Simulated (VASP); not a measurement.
# BP in VASP: a series of runs

BP is run at these levels: PBE; tasks: single point.

Program: VASP 6.6.1. These are calculated values, not measurements. Logs are shortened: lines on timing, memory, paths and dates and some standing lists are left out, and cuts for length are marked.

### Step 1. The cell of the first run

The cell holds a slab with vacuum, 2 atoms: a = 3.035 Å, b = 3.035 Å, c = 28.000 Å, α = 90.00°, β = 90.00°, γ = 120.00°.

### Step 2. Single point, PBE

Contents of INCAR:

```
PREC = Accurate ; ENCUT = 420
EDIFF = 1E-6 ; ISMEAR = -5
SIGMA = 0.02 ; LREAL = False
LASPH = True ; NELM = 120
ALGO = Normal ; ISIF = 2
LWAVE = False ; LCHARG = False
LDIPOL = True ; IDIPOL = 3
DIPOL = 0.5 0.5 0.500 ; GGA = PE
NBANDS = 11 ; GGA_COMPAT = False
NELMDL = -8
```

Contents of KPOINTS:

```
Automatic mesh
0
Gamma
  12 12 1
```

Contents of POSCAR:

```
BP
1.0
    3.0350000000      0.0000000000      0.0000000000
   -1.5175000000      2.6283871005      0.0000000000
    0.0000000000      0.0000000000     28.0000000000
B P
1 1
Direct
    0.3333333333      0.6666666667      0.5101964286
    0.6666666667      0.3333333333      0.4898035714
```

Potentials or basis: VASP PAW PBE potentials, release 64 (B, P).

Run with:

```sh
$ cat potpaw_PBE.64/B/POTCAR potpaw_PBE.64/P/POTCAR > POTCAR
$ mpirun -np 1 vasp_std > vasp.out
```

OUTCAR:

```text
PREC = Accurate
   ENCUT = 420
   EDIFF = 1E-6
   ISMEAR = -5
   LREAL = False
   LASPH = True
   NELM = 120
   ISIF = 2
   GGA = PE
   NELMDL = -8

 ion  position               nearest neighbor table
   1  0.333  0.667  0.510-   2 1.84   2 1.84   2 1.84
   2  0.667  0.333  0.490-   1 1.84   1 1.84   1 1.84

  LATTYP: Found a hexagonal cell.
 ALAT       =     3.0350000000
 C/A-ratio  =     9.2257001647

  Lattice vectors:

 A1 = (   3.0350000000,   0.0000000000,   0.0000000000)
 A2 = (  -1.5175000000,   2.6283871005,   0.0000000000)
 A3 = (   0.0000000000,   0.0000000000,  28.0000000000)

Analysis of symmetry for initial positions (statically):
=====================================================================
 Subroutine PRICEL returns:
 Original cell was already a primitive cell.

 Routine SETGRP: Setting up the symmetry group for a
 hexagonal supercell.

 Subroutine GETGRP returns: Found  6 space group operations
 (whereof  6 operations were pure point group operations)
 out of a pool of 24 trial point group operations.

The static configuration has the point symmetry C_3v.

Analysis of symmetry for dynamics (positions and initial velocities):
=====================================================================
 Subroutine PRICEL returns:
 Original cell was already a primitive cell.

 Routine SETGRP: Setting up the symmetry group for a
 hexagonal supercell.

 Subroutine GETGRP returns: Found  6 space group operations
 (whereof  6 operations were pure point group operations)
 out of a pool of 24 trial point group operations.

The dynamic configuration has the point symmetry C_3v.

 Subroutine INISYM returns: Found  6 space group operations
 (whereof  6 operations are pure point group operations),
 and found     1 'primitive' translations

----------------------------------------------------------------------------------------

                                     Primitive cell

  volume of cell :     223.3603

  direct lattice vectors                    reciprocal lattice vectors
     3.035000000  0.000000000  0.000000000     0.329489292  0.190230731  0.000000000
    -1.517500000  2.628387100  0.000000000     0.000000000  0.380461462  0.000000000
     0.000000000  0.000000000 28.000000000     0.000000000  0.000000000  0.035714286

  length of vectors
     3.035000000  3.035000000 28.000000000     0.380461462  0.380461462  0.035714286

  position of ions in fractional coordinates (direct lattice)
     0.333333333  0.666666667  0.510196429
     0.666666667  0.333333333  0.489803571

  ion indices of the primitive-cell ions
   primitive index   ion index
                 1           1
                 2           2

----------------------------------------------------------------------------------------

 KPOINTS: Automatic mesh

Automatic generation of k-mesh.
 Grid dimensions read from file:
 generate k-points for:   12   12    1

 Generating k-lattice:

  Cartesian coordinates                     Fractional coordinates (reciprocal lattice)
     0.027457441  0.015852561  0.000000000     0.083333333  0.000000000  0.000000000
     0.000000000  0.031705122  0.000000000     0.000000000  0.083333333  0.000000000
     0.000000000  0.000000000  0.035714286     0.000000000  0.000000000  1.000000000

  Length of vectors
     0.031705122  0.031705122  0.035714286

  Shift w.r.t. Gamma in fractional coordinates (k-lattice)
     0.000000000  0.000000000  0.000000000

 TETIRR: Found     76 inequivalent tetrahedra from      864

 Subroutine IBZKPT returns following result:
 ===========================================

 Found     19 irreducible k-points:

 Following reciprocal coordinates:
            Coordinates               Weight
  0.000000  0.000000  0.000000      1.000000
  0.083333  0.000000  0.000000      6.000000
  0.166667 -0.000000  0.000000      6.000000
  0.250000  0.000000  0.000000      6.000000
  0.333333 -0.000000  0.000000      6.000000
  0.416667  0.000000  0.000000      6.000000
[... 11 lines left out ...]
  0.333333  0.250000  0.000000     12.000000
  0.333333  0.333333  0.000000      2.000000
   k-points           NKPTS =     19   k-points in BZ     NKDIM =     19   number of bands    NBANDS=     11
   number of dos      NEDOS =    301   number of ions     NIONS =      2
   total plane-waves  NPLWV =  76800
   dimension x,y,z NGX =    20 NGY =   20 NGZ =  192
   dimension x,y,z NGXF=    40 NGYF=   40 NGZF=  384
   ions per type =               1   1
   NGX,Y,Z   is equivalent  to a cutoff of  10.96, 10.96, 11.40 a.u.
   NGXF,Y,Z  is equivalent  to a cutoff of  21.91, 21.91, 22.80 a.u.
 SYSTEM =  unknown system
   PREC   = accura    normal or accurate (medium, high low for compatibility)
   ISTART =      0    job   : 0-new  1-cont  2-samecut
   ICHARG =      2    charge: 1-file 2-atom 10-const
   ISPIN  =      1    spin polarized calculation?
   LNONCOLLINEAR =      F non collinear calculations
   LSORBIT =      F    spin-orbit coupling
   LASPH  =      T    aspherical Exc in radial PAW
   ENCUT  =  420.0 eV  30.87 Ry    5.56 a.u.   5.07  5.07 46.79*2*pi/ulx,y,z
   NELM   =    120;   NELMIN=  2; NELMDL= -8     # of ELM steps
   EDIFF  = 0.1E-05   stopping-criterion for ELM
   LREAL  =      F    real-space projection
   EDIFFG = 0.1E-04   stopping-criterion for IOM
   NSW    =      0    number of steps for IOM
   IBRION =     -1    ionic relax: 0-MD 1-quasi-New 2-CG
   NFREE  =      0    steps in history (QN), initial steepest desc. (CG)
   ISIF   =      2    stress and relaxation
   ISYM   =      2    0-nonsym 1-usesym 2-fastsym
   POTIM  = 0.5000    time-step for ionic-motion
   TEBEG  =    0.0;   TEEND  =   0.0 temperature during run
   PSTRESS=    0.0 pullay stress
   NELECT =       8.0000    total number of electrons
   NUPDOWN=      -1.0000    fix difference up-down
   EMIN   =  10.00;   EMAX   =-10.00  energy-range for DOS
   EFERMI =   0.00;   METHOD = LEGACY
   ISMEAR =    -5;   SIGMA  =   0.02  broadening in eV -4-tet -1-fermi 0-gaus
   EFERMI_NEDOS =   21; number of points for ismear=-14 and -15
   IALGO  =     38    algorithm
   IMIX   =      4    mixing-type and parameters
     AMIX     =   0.40;   BMIX     =  1.00
     AMIX_MAG =   1.60;   BMIX_MAG =  1.00
  volume/ion in A,a.u.               =     111.68       753.65
  Fermi-wavevector in a.u.,A,eV,Ry     =   0.539638  1.019769  3.962147  0.291210
  Thomas-Fermi vector in A             =   1.566409
   LORBIT       =      0    0 simple, 1 ext, 2 COOP (PROOUT), +10 PAW based schemes
   GGA     = PE    functional components
   LHFCALC =     F    Hartree Fock is set to
   AEXX    =    0.0000 exact exchange contribution
   IVDW    =     0    specifies the selected vdW correction
   LEPSILON=     F    determine dielectric tensor
   LRPA    =     F    only Hartree local field effects (RPA)
 non-spin polarized calculation
 Fermi weights with tetrahedron method with Bloechl corrections
  energy-cutoff  :      420.00
  volume of cell :      223.36
 maximum number of plane-waves:      4396
   NGX = 11   NGY = 11   NGZ = 93

 dipolmoment           0.000000      0.000000      0.001140 electrons x Angstroem

 number of electron       7.9999998 magnetization

 dipolmoment           0.000000      0.000000     -0.004180 electrons x Angstroem

 Free energy of the ion-electron system (eV)
  ---------------------------------------------------
  ext. energy  EPLUGINS =         0.00000000
  ---------------------------------------------------
  free energy    TOTEN  =       -11.44765168 eV

  energy without entropy =      -11.44765168  energy(sigma->0) =      -11.44765168

 E-fermi :  -3.6356     XC(G=0):  -1.6415

 val. band max:       -3.6949947673   @ k =   0.0000   0.0000   0.0000
 cond. band min:      -2.6457901944   @ k =   0.3333   0.3333   0.0000
 fundamental gap:      1.0492045730
 Fermi energy:        -3.6355876446

 k-point     1 :       0.0000    0.0000    0.0000
  band No.  band energies     occupation
      1     -17.5561      2.00000
      2      -8.2906      2.00000
      3      -3.6950      2.00000
      4      -3.6950      2.00000
      5      -1.4378      0.00000
      6       0.9474      0.00000
      7       1.2078      0.00000
      8       1.5897      0.00000
      9       1.6657      0.00000
     10       2.2446      0.00000
     11       2.2446      0.00000

 k-point     2 :       0.0833    0.0000    0.0000
  band No.  band energies     occupation
      1     -17.4319      2.00000
      2      -8.1653      2.00000
      3      -4.3542      2.00000
      4      -3.9596      2.00000
      5      -1.3283      0.00000
      6       1.0979      0.00000
      7       1.3546      0.00000
      8       1.7093      0.00000
      9       1.8118      0.00000
     10       2.0763      0.00000
     11       2.6582      0.00000

 k-point     3 :       0.1667   -0.0000    0.0000
  band No.  band energies     occupation
      1     -17.0620      2.00000
      2      -7.7933      2.00000
      3      -5.8720      2.00000
      4      -4.5496      2.00000
      5      -1.0511      0.00000
      6       1.4970      0.00000
      7       1.5785      0.00000
      8       1.8222      0.00000
      9       2.1908      0.00000
     10       2.2644      0.00000
     11       3.0275      0.00000

 k-point     4 :       0.2500    0.0000    0.0000
  band No.  band energies     occupation
      1     -16.4548      2.00000
      2      -7.6812      2.00000
      3      -7.1689      2.00000
      4      -5.1741      2.00000
      5      -0.8014      0.00000
      6       1.1050      0.00000
      7       2.2568      0.00000
      8       2.4529      0.00000
      9       2.6891      0.00000
     10       3.0076      0.00000
     11       3.3910      0.00000

 k-point     5 :       0.3333   -0.0000    0.0000
  band No.  band energies     occupation
      1     -15.6340      2.00000
      2      -9.4458      2.00000
      3      -6.3616      2.00000
      4      -5.6793      2.00000
      5      -1.0788      0.00000
      6       0.7796      0.00000
      7       2.3926      0.00000
      8       3.3483      0.00000
      9       3.6555      0.00000
     10       4.0479      0.00000
     11       4.2013      0.00000
[... 141 lines left out ...]
 k-point    16 :       0.4167    0.1667    0.0000
  band No.  band energies     occupation
      1     -13.7597      2.00000
      2     -11.5496      2.00000
      3      -7.8799      2.00000
      4      -4.5491      2.00000
      5      -2.5046      0.00000
      6       2.1639      0.00000
      7       3.6605      0.00000
      8       4.9678      0.00000
      9       5.3962      0.00000
     10       6.7370      0.00000
     11       6.8864      0.00000

 k-point    17 :       0.2500    0.2500    0.0000
  band No.  band energies     occupation
      1     -14.4251      2.00000
      2     -10.2451      2.00000
      3      -8.4295      2.00000
      4      -5.1708      2.00000
      5      -1.6728      0.00000
      6       2.3733      0.00000
      7       3.6335      0.00000
      8       4.8983      0.00000
      9       5.2122      0.00000
     10       5.3130      0.00000
     11       5.7184      0.00000

 k-point    18 :       0.3333    0.2500    0.0000
  band No.  band energies     occupation
      1     -13.5944      2.00000
      2     -11.1280      2.00000
      3      -8.9851      2.00000
      4      -4.3649      2.00000
      5      -2.3762      0.00000
      6       1.9031      0.00000
      7       4.7265      0.00000
      8       5.3018      0.00000
      9       6.2425      0.00000
     10       6.6156      0.00000
     11       6.8153      0.00000

 k-point    19 :       0.3333    0.3333    0.0000
  band No.  band energies     occupation
      1     -13.2044      2.00000
      2     -11.2369      2.00000
      3      -9.5601      2.00000
      4      -3.9538      2.00000
      5      -2.6458      0.00000
      6       1.5507      0.00000
      7       5.6903      0.00000
      8       5.8964      0.00000
      9       6.4790      0.00000
     10       8.0024      0.00000
     11       8.0115      0.00000

------------------------ aborting loop because EDIFF is reached ----------------------------------------

 vacuum level on the upper side and lower side of the slab       (xc-potential included)        -0.058         0.035

  FORCE on cell =-STRESS in cart. coord.  units (eV):
  Direction    XX          YY          ZZ          XY          YZ          ZX
  --------------------------------------------------------------------------------------
  -------------------------------------------------------------------------------------
  Total        4.1059089      4.1059089     -1.0988758      0.0000000     -0.0000000      0.0000000
  in kB       29.4519351     29.4519351     -7.8823033      0.0000000     -0.0000000      0.0000000
  external PRESSURE =      17.0071890 kB  Pullay stress =       0.0000000 kB

 VOLUME and BASIS-vectors are now :
 -----------------------------------------------------------------------------
  energy-cutoff  :      420.00
  volume of cell :      223.36
      direct lattice vectors                 reciprocal lattice vectors
     3.035000000  0.000000000  0.000000000     0.329489292  0.190230731  0.000000000
    -1.517500000  2.628387100  0.000000000     0.000000000  0.380461462  0.000000000
     0.000000000  0.000000000 28.000000000     0.000000000  0.000000000  0.035714286

 POSITION                                       TOTAL-FORCE (eV/Angst)
 -----------------------------------------------------------------------------------
     -0.00000      1.75226     14.28550        -0.000000     -0.000000     -1.916673
      1.51750      0.87613     13.71450         0.000000      0.000000      1.916673
 -----------------------------------------------------------------------------------
    total drift:                               -0.000000      0.000000      0.000098

  FREE ENERGIE OF THE ION-ELECTRON SYSTEM (eV)
  ---------------------------------------------------
  free  energy   TOTEN  =       -11.4476516794 eV

  energy  without entropy=      -11.4476516794  energy(sigma->0) =      -11.44765168

 vacuum level on the upper side and lower side of the slab         1.152         1.248
```

Wall time 1.9 min (1 thread of Intel Xeon 8259CL, shared host); peak memory 0.26 GiB.

What came out:

```
Free energy            : -11.4477 eV
Largest force          : 1.917 eV/Å
Band gap on the k mesh : 1.05 eV (least direct gap 1.31 eV)
```

Forces in eV/Å, atoms in the order of the input:
```
B    0.000  0.000 -1.917
P    0.000  0.000  1.917
```

Levels at points of the mesh, in eV from the valence-band top:
```tsv
k point	band 2	band 3	band 4	band 5	band 6	band 7
(0.00, 0.00, 0.00)	-4.60	0.00	0.00	2.26	4.64	4.90
(0.50, 0.00, 0.00)	-8.12	-2.41	-1.18	1.09	4.05	7.45
```

### Step 3. Single point, PBE

This run uses another cell than the first one.

Contents of INCAR:

```
SYSTEM = BP
ALGO = Normal
DIPOL = 0.5 0.5 0.500
EDIFF = 1E-6
ENCUT = 420
GGA = PE
GGA_COMPAT = .FALSE.
IDIPOL = 3
ISIF = 2
ISMEAR = 0
LASPH = .TRUE.
LCHARG = .FALSE.
LDIPOL = .TRUE.
LREAL = .FALSE.
LWAVE = .FALSE.
NBANDS = 11
NELM = 120
NELMDL = -8
PREC = Accurate
SIGMA = 0.02
```

Contents of KPOINTS:

```
k-points
0
G
  12 12 1
  0 0 0
```

Contents of POSCAR:

```
BP
1.0
    3.0970000000      0.0000000000      0.0000000000
   -1.5485000000      2.6820806755      0.0000000000
    0.0000000000      0.0000000000     28.0000000000
B P
1 1
Direct
    0.3333333333      0.6666666667      0.5051071429
    0.6666666667      0.3333333333      0.4948928571
```

Potentials or basis: VASP PAW PBE potentials, release 64 (B, P).

Run with:

```sh
$ cat potpaw_PBE.64/B/POTCAR potpaw_PBE.64/P/POTCAR > POTCAR
$ mpirun -np 1 vasp_std > vasp.out
```

OUTCAR:

```text
SYSTEM = BP
   EDIFF = 1E-6
   ENCUT = 420
   GGA = PE
   ISIF = 2
   ISMEAR = 0
   LASPH = .TRUE.
   LREAL = .FALSE.
   NELM = 120
   NELMDL = -8
   PREC = Accurate

 ion  position               nearest neighbor table
   1  0.333  0.667  0.505-   2 1.81   2 1.81   2 1.81
   2  0.667  0.333  0.495-   1 1.81   1 1.81   1 1.81

  LATTYP: Found a hexagonal cell.
 ALAT       =     3.0970000000
 C/A-ratio  =     9.0410074265

  Lattice vectors:

[... 450 lines left out ...]
 vacuum level on the upper side and lower side of the slab       (xc-potential included)         0.050        -0.066

  FORCE on cell =-STRESS in cart. coord.  units (eV):
  Direction    XX          YY          ZZ          XY          YZ          ZX
  --------------------------------------------------------------------------------------
  -------------------------------------------------------------------------------------
  Total        3.5424903      3.5424903     -0.1875109      0.0000000      0.0000000      0.0000000
  in kB       24.4032786     24.4032786     -1.2917128      0.0000000      0.0000000      0.0000000
  external PRESSURE =      15.8382814 kB  Pullay stress =       0.0000000 kB

 VOLUME and BASIS-vectors are now :
 -----------------------------------------------------------------------------
  energy-cutoff  :      420.00
  volume of cell :      232.58
      direct lattice vectors                 reciprocal lattice vectors
     3.097000000  0.000000000  0.000000000     0.322893122  0.186422431  0.000000000
    -1.548500000  2.682080675  0.000000000     0.000000000  0.372844862  0.000000000
     0.000000000  0.000000000 28.000000000     0.000000000  0.000000000  0.035714286

 POSITION                                       TOTAL-FORCE (eV/Angst)
 -----------------------------------------------------------------------------------
     -0.00000      1.78805     14.14300         0.000000     -0.000000     -0.640411
      1.54850      0.89403     13.85700        -0.000000      0.000000      0.640411
 -----------------------------------------------------------------------------------
    total drift:                               -0.000000      0.000000      0.000046

  FREE ENERGIE OF THE ION-ELECTRON SYSTEM (eV)
  ---------------------------------------------------
  free  energy   TOTEN  =       -11.9416780256 eV

  energy  without entropy=      -11.9416780256  energy(sigma->0) =      -11.94167803

 vacuum level on the upper side and lower side of the slab         1.246         1.127
```

It took 2.3 min on 1 thread of Intel Xeon 8259CL, shared host; peak memory 0.32 GiB.

What came out:

| Item | Value |
| --- | --- |
| Free energy | -11.9417 eV |
| Largest force | 0.640 eV/Å |
| Band gap on the k mesh | 0.98 eV |

Forces in eV/Å, atoms in the order of the input:
```
B    0.000  0.000 -0.640
P    0.000  0.000  0.640
```

### Step 4. Single point, PBE

This run uses another cell than the first one.

Contents of INCAR:

```
SYSTEM = BP
PREC = Accurate
ENCUT = 420
EDIFF = 1E-6
ISMEAR = 0
SIGMA = 0.02
LREAL = .FALSE.
LASPH = .TRUE.
NELM = 120
ALGO = Normal
ISIF = 2
LWAVE = .FALSE.
LCHARG = .TRUE.
LDIPOL = .TRUE.
IDIPOL = 3
DIPOL = 0.5 0.5 0.500
GGA = PE
LELF = .TRUE.
LVHAR = .TRUE.
LVACPOTAV = .TRUE.
NBANDS = 11
GGA_COMPAT = .FALSE.
NELMDL = -8
```

Contents of KPOINTS:

```
Automatic mesh
0
G
  12 12 1
  0 0 0
```

Contents of POSCAR:

```
BP
1.0
    3.0970000000      0.0000000000      0.0000000000
   -1.5485000000      2.6820806755      0.0000000000
    0.0000000000      0.0000000000     28.0000000000
B P
1 1
Direct
    0.3333333333      0.6666666667      0.5101964286
    0.6666666667      0.3333333333      0.4898035714
```

Run with:

```sh
$ cat potpaw_PBE.64/B/POTCAR potpaw_PBE.64/P/POTCAR > POTCAR
$ mpirun -np 1 vasp_std > vasp.out
```

It took 2.5 min on 1 thread of Intel Xeon 8259CL, shared host; peak memory 0.32 GiB.

It converged, with:

* Free energy: -11.5735 eV
* Largest force: 2.155 eV/Å
* Band gap on the k mesh: 1.18 eV (least direct gap 1.31 eV)

Forces on the atoms (eV/Å):
```
B    0.000  0.000 -2.155
P    0.000  0.000  2.155
```

Levels at points of the mesh, in eV from the valence-band top:
| k point | band 1 | band 2 | band 3 | band 4 | band 5 | band 6 | band 7 | band 8 |
| --- | --- | --- | --- | --- | --- | --- | --- | --- |
| (0.00, 0.00, 0.00) | -13.40 | -4.22 | 0.00 | 0.00 | 2.54 | 4.87 | 5.12 | 5.50 |
| (0.50, 0.00, 0.00) | -10.14 | -7.76 | -2.29 | -1.00 | 1.27 | 4.00 | 7.54 | 8.70 |

(Continued in part 2 of 2.)
